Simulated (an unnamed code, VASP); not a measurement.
**One calculation of W4N, two programs**

```xyz
10
Lattice="4.5316 0.0000 0.0000 -0.6268 4.5163 0.0000 -0.1214 -0.2807 8.5953" Properties=species:S:1:pos:R:3 pbc="T T T"
W     1.1494    1.6338    5.7496
W     1.6231    1.8727    2.7591
W     3.3548    2.7584    4.5781
W     2.1337    1.2209    8.5465
W     3.8885    2.7656    7.3691
W     3.9444    2.4103    1.5271
W     1.8260    3.8891    6.5447
W     2.4749    4.2412    2.2975
N     3.6326    0.0252    8.0058
N     3.8316    0.0798    4.1944
```

Change from the starting cell: the structure that the rattled cell fell into.

Alike in both runs: task single point; functional PBE; k mesh 4 × 4 × 2; occupations gaussian, width 0.1 eV; no spin polarisation.

|  | VASP | unnamed code |
| --- | --- | --- |
| version | VASP 6.6.1 | unnamed code |
| potentials or method | VASP PAW PBE potentials, release 64 (W_sv, N) | scalar-relativistic, plane waves, PAW |
| plane-wave cutoff (eV) | 520 | 420 |
| valence electrons in the cell | 122 | 122 |

The unnamed code gave:

| Property | Result |
| --- | --- |
| gap on the k mesh at the Fermi level (eV) | none |
| pressure (GPa) | -1.3 |
| traceless stress, the component that is largest in VASP (GPa) | -4.53 |
| rms of the force components (eV/Å) | 0.937 |

Estimate VASP's values.

gap on the k mesh at the Fermi level (eV): none; pressure (GPa): -0.6; traceless stress, the component that is largest in VASP (GPa): -4.68; rms of the force components (eV/Å): 0.971.

Atom by atom the forces differ by 0.059 eV/Å (rms over components). A gap of «none» marks a metal or a gap that the smearing closes.

The k mesh is coarse, so the values compare programs but aren't converged. Neither program's run includes spin-orbit coupling.

How long it took:

- unnamed code: 9.4 s of wall time on 1 thread of an Intel Xeon 6975P-C (Granite Rapids), started by `dft run input.yaml --threads 1 --pin off --max-ram 2560MiB --backend cpu --events-out ev --progress --plain --runs-dir out`.

Each run was timed once on a shared host, so it is rough. A run may also have computed things that aren't shown. The unnamed code was a development build.
